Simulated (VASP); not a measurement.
# MnS (I-4m2) in VASP: single point with PBEsol+D3(BJ)

Aim: the single point of MnS with PBEsol+D3(BJ).

Program: VASP 6.6.1. These are calculated values, not measurements. Logs are shortened: lines on timing, memory, paths and dates and some standing lists are left out, and cuts for length are marked.

**1. The cell of the first run**

The structure is tetragonal, space group I-4m2 (No. 119). Conventional cell: a = 3.770 Å, b = 3.770 Å, c = 5.150 Å, α = 90.00°, β = 90.00°, γ = 90.00°. Within 3.0 Å of Mn (site symmetry -4m2) lie 4 S at 2.28 Å. Within 3.0 Å of S (site symmetry -4m2) lie 4 Mn at 2.28 Å.

**2. Single point, PBEsol+D3(BJ), collinear spin, antiferromagnetic start**

Contents of INCAR:

```
SYSTEM = MnS
ALGO = Normal
EDIFF = 1E-6
ENCUT = 500
GGA = PS
GGA_COMPAT = .False.
ISIF = 2
ISMEAR = 0
ISPIN = 2
IVDW = 12
LASPH = .True.
LCHARG = .False.
LMAXMIX = 4
LORBIT = 11
LREAL = .False.
LWAVE = .False.
MAGMOM = 4.35 -4.35 0 0
NBANDS = 31
NELM = 200
PREC = Accurate
SIGMA = 0.1
```

Contents of KPOINTS:

```
k-points
0
Gamma
  6 6 4
  0 0 0
```

Contents of POSCAR:

```
MnS
1.0
    0.0000000000      2.6659276553     -2.6659276553
    0.0000000000      2.6659276553      2.6659276553
    5.1495179131      0.0000000000      0.0000000000
Mn S
2 2
Direct
    0.0000000000      0.0000000000      0.0000000000
    0.5000000000      0.5000000000      0.5000000000
    0.0000000000      0.5000000000      0.2500001020
    0.5000000000      1.0000000000      0.7499998980
```

Potentials or basis: VASP PAW PBE potentials, release 64 (Mn_pv, S).

Launch:

```bash
$ cat potpaw_PBE.64/Mn_pv/POTCAR potpaw_PBE.64/S/POTCAR > POTCAR
$ mpirun -np 1 vasp_std > vasp.out
```

OUTCAR:

```text
SYSTEM = MnS
   EDIFF = 1E-6
   ENCUT = 500
   GGA = PS
   ISIF = 2
   ISMEAR = 0
   ISPIN = 2
   IVDW = 12
   LASPH = .True.
   LORBIT = 11
   LREAL = .False.
   NELM = 200
   PREC = Accurate
 IVDW          = 12

 ion  position               nearest neighbor table
   1  0.000  0.000  0.000-   3 2.28   4 2.28   3 2.28   4 2.28
   2  0.500  0.500  0.500-   3 2.28   4 2.28   4 2.28   3 2.28
   3  0.000  0.500  0.250-   2 2.28   2 2.28   1 2.28   1 2.28
   4  0.500  0.000  0.750-   2 2.28   2 2.28   1 2.28   1 2.28

  LATTYP: Found a simple tetragonal cell.
 ALAT       =     3.7701910464
 C/A-ratio  =     1.3658506558

  Lattice vectors:

 A1 = (   0.0000000000,   2.6659276553,  -2.6659276553)
 A2 = (   0.0000000000,   2.6659276553,   2.6659276553)
 A3 = (   5.1495179131,   0.0000000000,   0.0000000000)

Analysis of symmetry for initial positions (statically):
=====================================================================
 Subroutine PRICEL returns following result:

  LATTYP: Found a body centered tetragonal cell.
 ALAT       =     3.7701910464
 C/A-ratio  =     1.3658506558

  Lattice vectors:

 A1 = (  -2.5747589566,  -2.6659276553,   0.0000000000)
 A2 = (  -2.5747589566,   2.6659276553,   0.0000000000)
 A3 = (   2.5747589566,   0.0000000000,  -2.6659276553)

   2 primitive cells build up your supercell.

 Routine SETGRP: Setting up the symmetry group for a
 simple tetragonal supercell.

 Subroutine GETGRP returns: Found  8 space group operations
 (whereof  8 operations were pure point group operations)
 out of a pool of 16 trial point group operations.

The static configuration has the point symmetry D_2d.

Analysis of symmetry for dynamics (positions and initial velocities):
=====================================================================
 Subroutine PRICEL returns following result:

  LATTYP: Found a body centered tetragonal cell.
 ALAT       =     3.7701910464
 C/A-ratio  =     1.3658506558

  Lattice vectors:

 A1 = (  -2.5747589566,  -2.6659276553,   0.0000000000)
 A2 = (  -2.5747589566,   2.6659276553,   0.0000000000)
 A3 = (   2.5747589566,   0.0000000000,  -2.6659276553)

   2 primitive cells build up your supercell.

 Routine SETGRP: Setting up the symmetry group for a
 simple tetragonal supercell.

 Subroutine GETGRP returns: Found  8 space group operations
 (whereof  8 operations were pure point group operations)
 out of a pool of 16 trial point group operations.

The dynamic configuration has the point symmetry D_2d.

Analysis of structural, dynamic, and magnetic symmetry:
=====================================================================
 Subroutine PRICEL returns following result:

  LATTYP: Found a body centered tetragonal cell.
 ALAT       =     3.7701910464
 C/A-ratio  =     1.3658506558

  Lattice vectors:

 A1 = (  -2.5747589566,  -2.6659276553,   0.0000000000)
 A2 = (  -2.5747589566,   2.6659276553,   0.0000000000)
 A3 = (   2.5747589566,   0.0000000000,  -2.6659276553)

   2 primitive cells build up your supercell.

 Routine SETGRP: Setting up the symmetry group for a
 simple tetragonal supercell.

 Subroutine GETGRP returns: Found  8 space group operations
 (whereof  8 operations were pure point group operations)
 out of a pool of 16 trial point group operations.

The overall configuration has the point symmetry D_2d.

 Subroutine INISYM returns: Found  8 space group operations
 (whereof  8 operations are pure point group operations),
 and found     2 'primitive' translations

----------------------------------------------------------------------------------------

                                     Primitive cell

  volume of cell :      36.5985

  direct lattice vectors                    reciprocal lattice vectors
    -2.574758957 -2.665927655  0.000000000    -0.194192936 -0.187551976 -0.187551976
    -2.574758957  2.665927655  0.000000000    -0.194192936  0.187551976 -0.187551976
     2.574758957  0.000000000 -2.665927655     0.000000000  0.000000000 -0.375103952

  length of vectors
     3.706285735  3.706285735  3.706285735     0.328728435  0.328728435  0.375103952

  position of ions in fractional coordinates (direct lattice)
     0.000000000  0.000000000  0.000000000
     0.249999898  0.749999898  0.500000000

  ion indices of the primitive-cell ions
   primitive index   ion index
                 1           1
                 2           3

----------------------------------------------------------------------------------------

 KPOINTS: k-points

Automatic generation of k-mesh.
 Grid dimensions read from file:
 generate k-points for:    6    6    4

 Generating k-lattice:

  Cartesian coordinates                     Fractional coordinates (reciprocal lattice)
     0.000000000  0.031258663 -0.031258663     0.166666667  0.000000000  0.000000000
     0.000000000  0.031258663  0.031258663     0.000000000  0.166666667  0.000000000
     0.048548234  0.000000000  0.000000000     0.000000000  0.000000000  0.250000000

  Length of vectors
     0.044206425  0.044206425  0.048548234

  Shift w.r.t. Gamma in fractional coordinates (k-lattice)
     0.000000000  0.000000000  0.000000000

 Subroutine IBZKPT returns following result:
 ===========================================

 Found     30 irreducible k-points:

 Following reciprocal coordinates:
            Coordinates               Weight
  0.000000  0.000000  0.000000      1.000000
  0.166667  0.000000  0.000000      4.000000
  0.333333  0.000000  0.000000      4.000000
  0.500000  0.000000  0.000000      2.000000
  0.166667  0.166667  0.000000      4.000000
  0.333333  0.166667  0.000000      8.000000
[... 16 lines left out ...]
  0.333333  0.000000  0.500000      4.000000
  0.500000  0.000000  0.500000      2.000000
 [... further k-points ...]
   k-points           NKPTS =     30   k-points in BZ     NKDIM =     30   number of bands    NBANDS=     31
   number of dos      NEDOS =    301   number of ions     NIONS =      4
   total plane-waves  NPLWV =  31360
   dimension x,y,z NGX =    28 NGY =   28 NGZ =   40
   dimension x,y,z NGXF=    56 NGYF=   56 NGZF=   80
   ions per type =               2   2
   NGX,Y,Z   is equivalent  to a cutoff of  12.35, 12.35, 12.91 a.u.
   NGXF,Y,Z  is equivalent  to a cutoff of  24.69, 24.69, 25.83 a.u.
 SYSTEM =  MnS
   PREC   = accura    normal or accurate (medium, high low for compatibility)
   ISTART =      0    job   : 0-new  1-cont  2-samecut
   ICHARG =      2    charge: 1-file 2-atom 10-const
   ISPIN  =      2    spin polarized calculation?
   LNONCOLLINEAR =      F non collinear calculations
   LSORBIT =      F    spin-orbit coupling
   LASPH  =      T    aspherical Exc in radial PAW
   ENCUT  =  500.0 eV  36.75 Ry    6.06 a.u.   6.87  6.87  9.39*2*pi/ulx,y,z
   NELM   =    200;   NELMIN=  2; NELMDL= -5     # of ELM steps
   EDIFF  = 0.1E-05   stopping-criterion for ELM
   LREAL  =      F    real-space projection
[... 7 lines left out ...]
   TEBEG  =    0.0;   TEEND  =   0.0 temperature during run
   PSTRESS=    0.0 pullay stress
   NELECT =      38.0000    total number of electrons
   NUPDOWN=      -1.0000    fix difference up-down
   EMIN   =  10.00;   EMAX   =-10.00  energy-range for DOS
   EFERMI =   0.00;   METHOD = LEGACY
   ISMEAR =     0;   SIGMA  =   0.10  broadening in eV -4-tet -1-fermi 0-gaus
   EFERMI_NEDOS =   21; number of points for ismear=-14 and -15
   IALGO  =     38    algorithm
   IMIX   =      4    mixing-type and parameters
     AMIX     =   0.40;   BMIX     =  1.00
     AMIX_MAG =   1.60;   BMIX_MAG =  1.00
  volume/ion in A,a.u.               =      18.30       123.49
  Fermi-wavevector in a.u.,A,eV,Ry     =   1.315745  2.486397 23.554187  1.731184
  Thomas-Fermi vector in A             =   2.445906
   LORBIT       =     11    0 simple, 1 ext, 2 COOP (PROOUT), +10 PAW based schemes
   GGA     = PS    functional components
   LHFCALC =     F    Hartree Fock is set to
   AEXX    =    0.0000 exact exchange contribution
   IVDW    =    12    specifies the selected vdW correction
   LEPSILON=     F    determine dielectric tensor
   LRPA    =     F    only Hartree local field effects (RPA)
 spin polarized calculation
 Gauss-broadening in eV      SIGMA  =   0.10
  energy-cutoff  :      500.00
  volume of cell :       73.20
 maximum number of plane-waves:      1884
 NGX is ok and might be reduce to    28

 number of electron      38.0000026 magnetization       0.0000000

 number of electron      38.0000026 magnetization      -0.0000000

 Free energy of the ion-electron system (eV)
  ---------------------------------------------------
  ext. energy  EPLUGINS =         0.00000000
  ---------------------------------------------------
  free energy    TOTEN  =       -30.28705506 eV

  energy without entropy =      -30.28705137  energy(sigma->0) =      -30.28705322

 E-fermi :   5.8851     XC(G=0): -10.4129

 val. band max:        5.6381911402   @ k =   0.0000   0.0000   0.5000
 cond. band min:       6.1527618644   @ k =   0.3333   0.3333   0.0000
 fundamental gap:      0.5145707242
 Fermi energy:         5.8851287825

 spin component 1

 k-point     1 :       0.0000    0.0000    0.0000
  band No.  band energies     occupation
      1     -44.1941      1.00000
      2     -44.1275      1.00000
      3     -44.1275      1.00000
      4     -40.2449      1.00000
      5     -40.2449      1.00000
      6     -40.2242      1.00000
[... 23 lines left out ...]
     30      12.8351      0.00000
     31      17.3859      0.00000

 k-point     2 :       0.1667    0.0000    0.0000
  band No.  band energies     occupation
      1     -44.1940      1.00000
      2     -44.1285      1.00000
      3     -44.1274      1.00000
      4     -40.2463      1.00000
      5     -40.2448      1.00000
      6     -40.2241      1.00000
[... 23 lines left out ...]
     30      13.1821      0.00000
     31      16.3092      0.00000

 k-point     3 :       0.3333    0.0000    0.0000
  band No.  band energies     occupation
      1     -44.1938      1.00000
      2     -44.1306      1.00000
      3     -44.1273      1.00000
      4     -40.2492      1.00000
      5     -40.2447      1.00000
      6     -40.2238      1.00000
[... 703 lines left out ...]
     30      13.5672      0.00000
     31      13.9085      0.00000

 k-point    24 :       0.5000    0.0000    0.5000
  band No.  band energies     occupation
      1     -44.1937      1.00000
      2     -44.1316      1.00000
      3     -44.1273      1.00000
      4     -40.2506      1.00000
      5     -40.2446      1.00000
      6     -40.2237      1.00000
[... 23 lines left out ...]
     30      13.7884      0.00000
     31      14.1698      0.00000

 [... further k-points ...]

 spin component 2

 k-point     1 :       0.0000    0.0000    0.0000
  band No.  band energies     occupation
      1     -44.1941      1.00000
      2     -44.1275      1.00000
      3     -44.1275      1.00000
      4     -40.2449      1.00000
      5     -40.2449      1.00000
      6     -40.2242      1.00000
[... 23 lines left out ...]
     30      12.8351      0.00000
     31      17.3859      0.00000

 k-point     2 :       0.1667    0.0000    0.0000
  band No.  band energies     occupation
      1     -44.1940      1.00000
      2     -44.1286      1.00000
      3     -44.1275      1.00000
      4     -40.2463      1.00000
      5     -40.2448      1.00000
      6     -40.2241      1.00000
[... 23 lines left out ...]
     30      13.1821      0.00000
     31      16.3104      0.00000

 k-point     3 :       0.3333    0.0000    0.0000
  band No.  band energies     occupation
      1     -44.1938      1.00000
      2     -44.1306      1.00000
      3     -44.1274      1.00000
      4     -40.2492      1.00000
      5     -40.2446      1.00000
      6     -40.2238      1.00000
[... 703 lines left out ...]
     30      13.5672      0.00000
     31      13.9089      0.00000

 k-point    24 :       0.5000    0.0000    0.5000
  band No.  band energies     occupation
      1     -44.1937      1.00000
      2     -44.1316      1.00000
      3     -44.1273      1.00000
      4     -40.2506      1.00000
      5     -40.2445      1.00000
      6     -40.2236      1.00000
[... 23 lines left out ...]
     30      13.7884      0.00000
     31      14.1698      0.00000

 [... further k-points ...]

------------------------ aborting loop because EDIFF is reached ----------------------------------------

 Edisp (eV)   -1.37629

 E8    (eV) :    -0.8747

  FORCE on cell =-STRESS in cart. coord.  units (eV):
  Direction    XX          YY          ZZ          XY          YZ          ZX
  --------------------------------------------------------------------------------------
  -------------------------------------------------------------------------------------
  Total      -0.02776     0.09266     0.09266     0.00000     0.00000    -0.00000
  in kB      -0.60760     2.02815     2.02815     0.00000     0.00000    -0.00000
  external pressure =        1.15 kB  Pullay stress =        0.00 kB

 VOLUME and BASIS-vectors are now :
 -----------------------------------------------------------------------------
  energy-cutoff  :      500.00
  volume of cell :       73.20
      direct lattice vectors                 reciprocal lattice vectors
     0.000000000  2.665927655 -2.665927655     0.000000000  0.187551976 -0.187551976
     0.000000000  2.665927655  2.665927655     0.000000000  0.187551976  0.187551976
     5.149517913  0.000000000  0.000000000     0.194192936  0.000000000  0.000000000

 POSITION                                       TOTAL-FORCE (eV/Angst)
 -----------------------------------------------------------------------------------
      0.00000      0.00000      0.00000        -0.000000     -0.000000      0.000000
      2.57476      2.66593      0.00000         0.000000      0.000000     -0.000000
      1.28738      1.33296      1.33296        -0.000000     -0.000000      0.000000
      3.86214      1.33296     -1.33296        -0.000000     -0.000000      0.000000
 -----------------------------------------------------------------------------------
    total drift:                                0.000000      0.000000      0.000000

  FREE ENERGIE OF THE ION-ELECTRON SYSTEM (eV)
  ---------------------------------------------------
  free  energy   TOTEN  =       -31.6633439358 eV

  energy  without entropy=      -31.6633402496  energy(sigma->0) =      -31.66334209

 total charge

# of ion       s       p       d       tot
------------------------------------------
    1        0.301   6.276   5.041  11.618
    2        0.301   6.276   5.041  11.618
    3        1.310   2.454   0.000   3.763
    4        1.310   2.454   0.000   3.763
--------------------------------------------------
tot          3.222  17.459  10.082  30.763

 magnetization (x)

# of ion       s       p       d       tot
------------------------------------------
    1        0.022   0.048   3.648   3.717
    2       -0.022  -0.048  -3.648  -3.717
    3        0.000   0.000   0.000   0.000
    4        0.000   0.000   0.000   0.000
--------------------------------------------------
tot          0.000   0.000   0.000   0.000
```

Wall time 1.7 min (1 thread of Intel Xeon 8481C, shared host); peak memory 0.26 GiB.

What came out:

```yaml
Free_energy: -31.6633 eV
Pressure: 0.1 GPa
Band_gap_on_the_k_mesh: 0.51 eV
Net_moment: 0.00 μB per cell
Site_moments: Mn +3.72, -3.72; S +0.00 μB
Valence_electrons_inside_the_program's_atomic_spheres: Mn 11.62; S 3.76
Dispersion_energy_per_atom: -0.344 eV
```

Stress tensor (GPa, compression positive):
```
-0.06  0.00  0.00
 0.00  0.20  0.00
 0.00  0.00  0.20
```

Caveat: the antiferromagnetic order is the one typed at the start, and another may lie lower; the PAW data sets were made with another functional, which shifts forces and pressure a little. Expect the measured gap to be larger: semilocal functionals such as PBEsol lack the derivative discontinuity.
